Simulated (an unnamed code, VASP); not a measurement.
# One calculation of Cu, two programs

Contents of INCAR:

```
SYSTEM = Cu
  PREC = Accurate
  ENCUT = 520
  EDIFF = 1E-6
  ISMEAR = 0
  SIGMA = 0.15
  LREAL = .False.
  LASPH = .True.
  NELM = 100
  ALGO = Normal
  ISIF = 2
  LWAVE = .False.
  LCHARG = .False.
  GGA = PS
  NBANDS = 12
```

KPOINTS

```
Automatic mesh
0
Gamma
  24 24 24
  0 0 0
```

POSCAR

```
Cu
1.0
    0.0000000000      1.9878235619      1.3167343274
    1.9878235619      0.0000000000      1.3167343274
    1.9878235619      1.9878235619      0.0000000000
Cu
1
Direct
    0.0000000000      0.0000000000      0.0000000000
```

Input for the unnamed code:

```yaml
crystal:
  lattice:
    - [0.0, 1.9878235619, 1.3167343274]
    - [1.9878235619, 0.0, 1.3167343274]
    - [1.9878235619, 1.9878235619, 0.0]
  atoms:
    - { symbol: Cu, position: [0.0, 0.0, 0.0] }
basis:
  ecutwfc: 520.0
kpoints:
  mp_grid: { grid: [24, 24, 24] }
hamiltonian:
  xc: pbesol
  pseudopotentials: { kind: paw, paw: { folder: soft_1 } }
scf:
  occupations: { method: gaussian, width: 0.15 }
output:
  forces: true
  stress: true
  eigenvalues: true
```

Alike in both runs: task single point; functional PBEsol; k mesh 24 × 24 × 24; occupations gaussian, width 0.15 eV; no spin polarisation.

```csv
,VASP,unnamed code
version,VASP 6.6.1,unnamed code
potentials or method,"VASP PAW PBE potentials, release 64 (Cu)","scalar-relativistic, plane waves, PAW"
plane-wave cutoff (eV),520,520
valence electrons in the cell,11,19
```

The unnamed code gave:

| Quantity | Value |
| --- | --- |
| gap on the k mesh at the Fermi level (eV) | none |
| pressure (GPa) | 18.1 |
| traceless stress, the component that is largest in VASP (GPa) | 0.53 |

Question: Which values does VASP return?

Answer: gap on the k mesh at the Fermi level (eV): none; pressure (GPa): 18.9; traceless stress, the component that is largest in VASP (GPa): 0.55.

VASP's potentials were made for PBE, not for PBEsol, and the unnamed code warns of the same on its side. A gap of «none» marks a metal or a gap that the smearing closes. VASP's potentials hold 11 valence electrons a cell and the unnamed code's 19, so a difference there can come from the potentials and not from the codes.

Cost of the runs:

|  | unnamed code | VASP |
| --- | --- | --- |
| wall time | 23 s | not given |
| run on | 1 thread | 1 core |
| processor | Arm Neoverse N1 | Intel Xeon 8259CL |
| launch command | `dft run input.yaml --threads 1 --pin off --max-ram 2048MiB --backend cpu --events-out ev --progress --plain --runs-dir out` | `mpirun -np 1 vasp_std > vasp.out` |

Each time is that of a single run on a shared host, so it is rough. A run may also have computed things that aren't shown. The unnamed code was a development build. These times show the scale of the cost.
